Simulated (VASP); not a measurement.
# Na3LaO3 (Cm) in VASP: single point with PBE

Aim: the single point of Na3LaO3 with PBE.

All numbers are computed with VASP 6.6.1; they aren't measurements. Logs are shortened: lines on timing, memory, paths and dates and some standing lists are left out, and cuts for length are marked.

**1. The cell of the first run**

It takes space group Cm (No. 8, monoclinic). Conventional cell: a = 7.750 Å, b = 7.392 Å, c = 6.578 Å, α = 90.00°, β = 126.08°, γ = 90.00°. Na (site symmetry m) has 3 O at 2.24 to 2.26 Å within 3.0 Å. Within 3.1 Å of Na (site symmetry 1) lie 3 O at 2.25 to 2.30 Å and 1 Na at 3.05 Å. Within 2.9 Å of La (site symmetry m) lie 3 O at 2.16 to 2.19 Å. O (site symmetry 1) has 1 La at 2.19 Å and 3 Na at 2.25 to 2.30 Å within 2.9 Å. Within 2.9 Å of O (site symmetry m) lie 1 La at 2.16 Å and 3 Na at 2.24 to 2.27 Å.

The cell was generated, and may not be a known phase.

**2. Single point, PBE**

The input, INCAR:

```
SYSTEM = Na3LaO3
ALGO = Normal
EDIFF = 1E-6
ENCUT = 600
GGA = PE
GGA_COMPAT = .FALSE.
ISIF = 2
ISMEAR = 0
LASPH = .TRUE.
LCHARG = .FALSE.
LMAXMIX = 6
LREAL = .FALSE.
LWAVE = .FALSE.
NBANDS = 34
NELM = 200
PREC = Accurate
SIGMA = 0.15
```

The input, KPOINTS:

```
k-points
0
G
  3 3 3
  0 0 0
```

The input, POSCAR:

```
Na3LaO3
1.0
    3.8742852051     -3.6961442483     -0.0745367313
    3.8742852051      3.6961442483     -0.0745367313
   -3.7708169522      0.0000000000      5.3902553322
Na La O
3 1 3
Direct
    0.6444142752      0.6444142752      0.1108699222
    0.7424261218      0.3294808218      0.5079929855
    0.3294808218      0.7424261218      0.5079929855
    0.0555030711      0.0555030711      0.0379693295
    0.4035194848      0.9391210130      0.2921421805
    0.9391210130      0.4035194848      0.2921421805
    0.7113952625      0.7113952625      0.8229984863
```

Potentials or basis: VASP PAW PBE potentials, release 64 (Na_pv, La, O).

On the command line:

```bash
$ cat potpaw_PBE.64/Na_pv/POTCAR potpaw_PBE.64/La/POTCAR potpaw_PBE.64/O/POTCAR > POTCAR
$ mpirun -np 1 vasp_std > vasp.out
```

OUTCAR:

```text
SYSTEM = Na3LaO3
   EDIFF = 1E-6
   ENCUT = 600
   GGA = PE
   ISIF = 2
   ISMEAR = 0
   LASPH = .TRUE.
   LREAL = .FALSE.
   NELM = 200
   PREC = Accurate

 ion  position               nearest neighbor table
   1  0.644  0.644  0.111-   7 2.24   6 2.26   5 2.26
   2  0.742  0.329  0.508-   6 2.25   7 2.27   5 2.30
   3  0.329  0.742  0.508-   5 2.25   7 2.27   6 2.30
   4  0.056  0.056  0.038-   7 2.16   6 2.19   5 2.19
   5  0.404  0.939  0.292-   4 2.19   3 2.25   1 2.26   2 2.30
   6  0.939  0.404  0.292-   4 2.19   2 2.25   1 2.26   3 2.30
   7  0.711  0.711  0.823-   4 2.16   1 2.24   3 2.27   2 2.27

  LATTYP: Found a base centered monoclinic cell.
 ALAT       =     7.7500042774
 B/A-ratio  =     0.9538431505
 C/A-ratio  =     0.8488112789
 COS(beta)  =    -0.5888767026

  Lattice vectors:

 A1 = (   3.8742852051,  -3.6961442483,  -0.0745367313)
 A2 = (   3.8742852051,   3.6961442483,  -0.0745367313)
 A3 = (  -3.7708169522,   0.0000000000,   5.3902553322)

Analysis of symmetry for initial positions (statically):
=====================================================================
 Subroutine PRICEL returns:
 Original cell was already a primitive cell.

 Routine SETGRP: Setting up the symmetry group for a
 base centered monoclinic supercell.

 Subroutine GETGRP returns: Found  2 space group operations
 (whereof  2 operations were pure point group operations)
 out of a pool of  4 trial point group operations.

The static configuration has the point symmetry C_1h.

Analysis of symmetry for dynamics (positions and initial velocities):
=====================================================================
 Subroutine PRICEL returns:
 Original cell was already a primitive cell.

 Routine SETGRP: Setting up the symmetry group for a
 base centered monoclinic supercell.

 Subroutine GETGRP returns: Found  2 space group operations
 (whereof  2 operations were pure point group operations)
 out of a pool of  4 trial point group operations.

The dynamic configuration has the point symmetry C_1h.

 Subroutine INISYM returns: Found  2 space group operations
 (whereof  2 operations are pure point group operations),
 and found     1 'primitive' translations

----------------------------------------------------------------------------------------

                                     Primitive cell

  volume of cell :     152.2983

  direct lattice vectors                    reciprocal lattice vectors
     3.874285205 -3.696144248 -0.074536731     0.130816694 -0.135276106  0.091514367
     3.874285205  3.696144248 -0.074536731     0.130816694  0.135276106  0.091514367
    -3.770816952  0.000000000  5.390255332     0.003617880  0.000000000  0.188050899

  length of vectors
     5.355102602  5.355102602  6.578291042     0.209254657  0.209254657  0.188085698

  position of ions in fractional coordinates (direct lattice)
     0.644414275  0.644414275  0.110869922
     0.742426122  0.329480822  0.507992986
     0.329480822  0.742426122  0.507992986
     0.055503071  0.055503071  0.037969330
     0.403519485  0.939121013  0.292142181
     0.939121013  0.403519485  0.292142181
     0.711395262  0.711395262  0.822998486

  ion indices of the primitive-cell ions
   primitive index   ion index
                 1           1
                 2           2
                 3           3
                 4           4
                 5           5
                 6           6
                 7           7

----------------------------------------------------------------------------------------

 KPOINTS: k-points

Automatic generation of k-mesh.
 Grid dimensions read from file:
 generate k-points for:    3    3    3

 Generating k-lattice:

  Cartesian coordinates                     Fractional coordinates (reciprocal lattice)
     0.043605565 -0.045092035  0.030504789     0.333333333  0.000000000  0.000000000
     0.043605565  0.045092035  0.030504789     0.000000000  0.333333333  0.000000000
     0.001205960  0.000000000  0.062683633    -0.000000000 -0.000000000  0.333333333

  Length of vectors
     0.069751552  0.069751552  0.062695233

  Shift w.r.t. Gamma in fractional coordinates (k-lattice)
     0.000000000  0.000000000  0.000000000

 Subroutine IBZKPT returns following result:
 ===========================================

 Found     10 irreducible k-points:

 Following reciprocal coordinates:
            Coordinates               Weight
  0.000000  0.000000  0.000000      1.000000
  0.333333  0.000000  0.000000      4.000000
  0.333333  0.333333  0.000000      2.000000
 -0.333333  0.333333  0.000000      2.000000
  0.000000  0.000000  0.333333      2.000000
  0.333333  0.000000  0.333333      4.000000
 -0.333333 -0.000000  0.333333      4.000000
  0.333333  0.333333  0.333333      2.000000
 -0.333333  0.333333  0.333333      4.000000
 -0.333333 -0.333333  0.333333      2.000000
   k-points           NKPTS =     10   k-points in BZ     NKDIM =     10   number of bands    NBANDS=     34
   number of dos      NEDOS =    301   number of ions     NIONS =      7
   total plane-waves  NPLWV = 124416
   dimension x,y,z NGX =    48 NGY =   48 NGZ =   54
   dimension x,y,z NGXF=    96 NGYF=   96 NGZF=  108
   ions per type =               3   1   3
   NGX,Y,Z   is equivalent  to a cutoff of  14.90, 14.90, 13.65 a.u.
   NGXF,Y,Z  is equivalent  to a cutoff of  29.80, 29.80, 27.29 a.u.
 SYSTEM =  Na3LaO3
   PREC   = accura    normal or accurate (medium, high low for compatibility)
   ISTART =      0    job   : 0-new  1-cont  2-samecut
   ICHARG =      2    charge: 1-file 2-atom 10-const
   ISPIN  =      1    spin polarized calculation?
   LNONCOLLINEAR =      F non collinear calculations
   LSORBIT =      F    spin-orbit coupling
   LASPH  =      T    aspherical Exc in radial PAW
   ENCUT  =  600.0 eV  44.10 Ry    6.64 a.u.  10.70 10.70 13.14*2*pi/ulx,y,z
   NELM   =    200;   NELMIN=  2; NELMDL= -5     # of ELM steps
   EDIFF  = 0.1E-05   stopping-criterion for ELM
   LREAL  =      F    real-space projection
   EDIFFG = 0.1E-04   stopping-criterion for IOM
   NSW    =      0    number of steps for IOM
   IBRION =     -1    ionic relax: 0-MD 1-quasi-New 2-CG
   NFREE  =      0    steps in history (QN), initial steepest desc. (CG)
   ISIF   =      2    stress and relaxation
   ISYM   =      2    0-nonsym 1-usesym 2-fastsym
   POTIM  = 0.5000    time-step for ionic-motion
   TEBEG  =    0.0;   TEEND  =   0.0 temperature during run
   PSTRESS=    0.0 pullay stress
   NELECT =      50.0000    total number of electrons
   NUPDOWN=      -1.0000    fix difference up-down
   EMIN   =  10.00;   EMAX   =-10.00  energy-range for DOS
   EFERMI =   0.00;   METHOD = LEGACY
   ISMEAR =     0;   SIGMA  =   0.15  broadening in eV -4-tet -1-fermi 0-gaus
   EFERMI_NEDOS =   21; number of points for ismear=-14 and -15
   IALGO  =     38    algorithm
   IMIX   =      4    mixing-type and parameters
     AMIX     =   0.40;   BMIX     =  1.00
     AMIX_MAG =   1.60;   BMIX_MAG =  1.00
  volume/ion in A,a.u.               =      21.76       146.82
  Fermi-wavevector in a.u.,A,eV,Ry     =   1.129362  2.134185 17.353664  1.275458
  Thomas-Fermi vector in A             =   2.266055
   LORBIT       =      0    0 simple, 1 ext, 2 COOP (PROOUT), +10 PAW based schemes
   GGA     = PE    functional components
   LHFCALC =     F    Hartree Fock is set to
   AEXX    =    0.0000 exact exchange contribution
   IVDW    =     0    specifies the selected vdW correction
   LEPSILON=     F    determine dielectric tensor
   LRPA    =     F    only Hartree local field effects (RPA)
 non-spin polarized calculation
 Gauss-broadening in eV      SIGMA  =   0.15
  energy-cutoff  :      600.00
  volume of cell :      152.30
 maximum number of plane-waves:      5098
 NGX is ok and might be reduce to    48

 number of electron      49.9999997 magnetization

 Free energy of the ion-electron system (eV)
  ---------------------------------------------------
  ext. energy  EPLUGINS =         0.00000000
  ---------------------------------------------------
  free energy    TOTEN  =       -36.38933110 eV

  energy without entropy =      -36.38933110  energy(sigma->0) =      -36.38933110

 E-fermi :   1.3572     XC(G=0):  -7.5743

 val. band max:        0.5891011725   @ k =   0.3333   0.0000   0.3333
 cond. band min:       2.2398644961   @ k =   0.0000   0.0000   0.0000
 fundamental gap:      1.6507633236
 Fermi energy:         1.3571999768

 k-point     1 :       0.0000    0.0000    0.0000
  band No.  band energies     occupation
      1     -29.1679      2.00000
      2     -21.2786      2.00000
      3     -21.2287      2.00000
      4     -21.1021      2.00000
      5     -21.0750      2.00000
      6     -21.0407      2.00000
[... 26 lines left out ...]
     33       6.2621      0.00000
     34       6.5038      0.00000

 k-point     2 :       0.3333    0.0000    0.0000
  band No.  band energies     occupation
      1     -29.1674      2.00000
      2     -21.2778      2.00000
      3     -21.2301      2.00000
      4     -21.0972      2.00000
      5     -21.0701      2.00000
      6     -21.0504      2.00000
[... 26 lines left out ...]
     33       6.1889      0.00000
     34       6.2698      0.00000

 k-point     3 :       0.3333    0.3333    0.0000
  band No.  band energies     occupation
      1     -29.1668      2.00000
      2     -21.2792      2.00000
      3     -21.2294      2.00000
      4     -21.0959      2.00000
      5     -21.0673      2.00000
      6     -21.0584      2.00000
[... 26 lines left out ...]
     33       6.2367      0.00000
     34       6.2439      0.00000

 k-point     4 :      -0.3333    0.3333    0.0000
  band No.  band energies     occupation
      1     -29.1668      2.00000
      2     -21.2777      2.00000
      3     -21.2303      2.00000
      4     -21.0967      2.00000
      5     -21.0768      2.00000
      6     -21.0540      2.00000
[... 26 lines left out ...]
     33       6.2228      0.00000
     34       6.2464      0.00000

 k-point     5 :       0.0000    0.0000    0.3333
  band No.  band energies     occupation
      1     -29.1679      2.00000
      2     -21.2790      2.00000
      3     -21.2287      2.00000
      4     -21.0981      2.00000
      5     -21.0756      2.00000
      6     -21.0404      2.00000
[... 26 lines left out ...]
     33       6.1579      0.00000
     34       6.2860      0.00000

 k-point     6 :       0.3333    0.0000    0.3333
  band No.  band energies     occupation
      1     -29.1674      2.00000
      2     -21.2779      2.00000
      3     -21.2300      2.00000
      4     -21.0958      2.00000
      5     -21.0695      2.00000
      6     -21.0507      2.00000
[... 26 lines left out ...]
     33       6.1710      0.00000
     34       6.2628      0.00000

 k-point     7 :      -0.3333   -0.0000    0.3333
  band No.  band energies     occupation
      1     -29.1674      2.00000
      2     -21.2777      2.00000
      3     -21.2300      2.00000
      4     -21.0987      2.00000
      5     -21.0697      2.00000
      6     -21.0500      2.00000
[... 26 lines left out ...]
     33       6.2085      0.00000
     34       6.2422      0.00000

 k-point     8 :       0.3333    0.3333    0.3333
  band No.  band energies     occupation
      1     -29.1668      2.00000
      2     -21.2790      2.00000
      3     -21.2294      2.00000
      4     -21.0976      2.00000
      5     -21.0661      2.00000
      6     -21.0583      2.00000
[... 26 lines left out ...]
     33       6.2193      0.00000
     34       6.2388      0.00000

 k-point     9 :      -0.3333    0.3333    0.3333
  band No.  band energies     occupation
      1     -29.1669      2.00000
      2     -21.2782      2.00000
      3     -21.2305      2.00000
      4     -21.0943      2.00000
      5     -21.0753      2.00000
      6     -21.0545      2.00000
[... 26 lines left out ...]
     33       6.2195      0.00000
     34       6.2986      0.00000

 k-point    10 :      -0.3333   -0.3333    0.3333
  band No.  band energies     occupation
      1     -29.1669      2.00000
      2     -21.2794      2.00000
      3     -21.2296      2.00000
      4     -21.0968      2.00000
      5     -21.0646      2.00000
      6     -21.0591      2.00000
[... 26 lines left out ...]
     33       6.2400      0.00000
     34       6.2578      0.00000

------------------------ aborting loop because EDIFF is reached ----------------------------------------

  FORCE on cell =-STRESS in cart. coord.  units (eV):
  Direction    XX          YY          ZZ          XY          YZ          ZX
  --------------------------------------------------------------------------------------
  -------------------------------------------------------------------------------------
  Total        0.1778992      0.2205054      0.2945298      0.0000000      0.0000000     -0.0522545
  in kB        1.8714985      2.3197159      3.0984522      0.0000000      0.0000000     -0.5497175
  external PRESSURE =       2.4298889 kB  Pullay stress =       0.0000000 kB

 VOLUME and BASIS-vectors are now :
 -----------------------------------------------------------------------------
  energy-cutoff  :      600.00
  volume of cell :      152.30
      direct lattice vectors                 reciprocal lattice vectors
     3.874285205 -3.696144248 -0.074536731     0.130816694 -0.135276106  0.091514367
     3.874285205  3.696144248 -0.074536731     0.130816694  0.135276106  0.091514367
    -3.770816952  0.000000000  5.390255332     0.003617880  0.000000000  0.188050899

 POSITION                                       TOTAL-FORCE (eV/Angst)
 -----------------------------------------------------------------------------------
      4.57522      0.00000      0.50155        -0.021439      0.000000     -0.006130
      2.23732     -1.52631      2.65832        -0.004831     -0.005009      0.033493
      2.23732      1.52631      2.65832        -0.004831      0.005009      0.033493
      0.28689      0.00000      0.19639         0.004380      0.000000     -0.002097
      4.10016      1.97966      1.47464        -0.005589      0.051588     -0.041738
      4.10016     -1.97966      1.47464        -0.005589     -0.051588     -0.041738
      2.40892      0.00000      4.33012         0.037900      0.000000      0.024718
 -----------------------------------------------------------------------------------
    total drift:                                0.000535     -0.000000     -0.001195

  FREE ENERGIE OF THE ION-ELECTRON SYSTEM (eV)
  ---------------------------------------------------
  free  energy   TOTEN  =       -36.3893310987 eV

  energy  without entropy=      -36.3893310987  energy(sigma->0) =      -36.38933110
```

Wall time 2.4 min (1 thread of Intel Xeon (Emerald Rapids), shared host); peak memory 0.37 GiB.

What came out:

| Quantity | Value |
| --- | --- |
| Free energy | -36.3893 eV |
| Pressure | 0.2 GPa |
| Largest force | 0.067 eV/Å |
| Band gap on the k mesh | 1.65 eV (least direct gap 1.69 eV) |

Forces on the atoms (eV/Å):
```
Na  -0.021  0.000 -0.006
Na  -0.005 -0.005  0.033
Na  -0.005  0.005  0.033
La   0.004  0.000 -0.002
O   -0.006  0.052 -0.042
O   -0.006 -0.052 -0.042
O    0.038  0.000  0.025
```

Stress tensor (GPa, compression positive):
```
 0.19  0.00 -0.05
 0.00  0.23  0.00
-0.05  0.00  0.31
```

Caveat: the k points lie up to 0.44 Å⁻¹ apart; spin-orbit coupling is left out, which moves the levels of the heavy elements.
